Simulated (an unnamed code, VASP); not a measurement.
**Two plane-wave programs on Li7Bi**

The input INCAR:

```
SYSTEM = Li7Bi
ALGO = Fast ; EDIFF = 1E-6
EDIFFG = -0.01 ; ENCUT = 600
GGA = PE ; IBRION = 2
ISIF = 3 ; ISMEAR = 0
LASPH = .True. ; LCHARG = .False.
LREAL = .False. ; LWAVE = .False.
NELM = 60 ; NSW = 100
PREC = Accurate ; SIGMA = 0.1
```

KPOINTS

```
k-points
0
Gamma
  8 8 8
  0 0 0
```

Contents of POSCAR:

```
Li7Bi
1.0
    0.0000000000      4.3105749825      4.3105749825
    4.3105749825      0.0000000000      4.3105749825
    4.3105749825      4.3105749825      0.0000000000
Li Bi
7 1
Direct
    0.5000000000      0.0000000000      0.0000000000
    0.0000000000      0.5000000000      0.5000000000
    0.0000000000      0.5000000000      0.0000000000
    0.5000000000      0.0000000000      0.5000000000
    0.0000000000      0.0000000000      0.5000000000
    0.5000000000      0.5000000000      0.0000000000
    0.5000000000      0.5000000000      0.5000000000
    0.0000000000      0.0000000000      0.0000000000
```

Input for the unnamed code:

```yaml
crystal:
  lattice:
    - [0.0, 4.3105749825, 4.3105749825]
    - [4.3105749825, 0.0, 4.3105749825]
    - [4.3105749825, 4.3105749825, 0.0]
  atoms:
    - { symbol: Li, position: [0.5, 0.0, 0.0] }
    - { symbol: Li, position: [0.0, 0.5, 0.5] }
    - { symbol: Li, position: [0.0, 0.5, 0.0] }
    - { symbol: Li, position: [0.5, 0.0, 0.5] }
    - { symbol: Li, position: [0.0, 0.0, 0.5] }
    - { symbol: Li, position: [0.5, 0.5, 0.0] }
    - { symbol: Li, position: [0.5, 0.5, 0.5] }
    - { symbol: Bi, position: [0.0, 0.0, 0.0] }
basis:
  ecutwfc: 420
kpoints:
  mp_grid: { grid: [8, 8, 8] }
hamiltonian:
  xc: pbe
scf:
  occupations: { method: gaussian, width: 0.1 }
output:
  forces: true
  stress: true
  eigenvalues: true
relax:
  adjacent_minimum: "off"
  f_tol: 0.01
  max_steps: 80
  cell: { stress_tol: 0.05 }
```

Change from the starting cell: species swapped into the MgPt7 type (Fm-3m, No. 225).

Alike in both runs: task relaxation of cell and atoms; functional PBE; k mesh 8 × 8 × 8; occupations gaussian, width 0.1 eV; no spin polarisation.

```csv
,VASP,unnamed code
version,VASP 6.6.1,unnamed code
potentials or method,"VASP PAW PBE potentials, release 64 (Li_sv, Bi_d)","scalar-relativistic, plane waves, PAW"
plane-wave cutoff (eV),600,420
valence electrons in the cell,36,36
```

VASP gave:

* gap on the k mesh at the Fermi level, each at its own relaxed structure (eV): none
* relaxed volume (Å³/atom): 19.79
* relaxed length of the cell vector where the two differ most in proportion (Å): 6.073

Task: Which values does the unnamed code return?

Result: gap on the k mesh at the Fermi level, each at its own relaxed structure (eV): none; relaxed volume (Å³/atom): 19.91; relaxed length of the cell vector where the two differ most in proportion (Å): 6.085.

A gap of «none» marks a metal or a gap that the smearing closes.

Neither program's run includes spin-orbit coupling. Noted on VASP's run: the cutoff is under 1.25 times that of the potentials, so the pressure is a little rough.

Time and hardware:

|  | unnamed code | VASP |
| --- | --- | --- |
| wall time | 21 s | not given |
| run on | 1 thread | 1 core |
| processor | Arm Neoverse V2 | Intel Xeon 8259CL |
| launch command | `dft run input.yaml --threads 1 --pin off --max-ram 2048MiB --backend cpu --events-out ev --progress --plain --runs-dir out` | `mpirun -np 1 vasp_std > vasp.out` |

Each time is that of a single run on a shared host, so it is rough. The unnamed code's time covers its whole relaxation, of 3 steps. The unnamed code was a development build. These times show the scale of the cost.
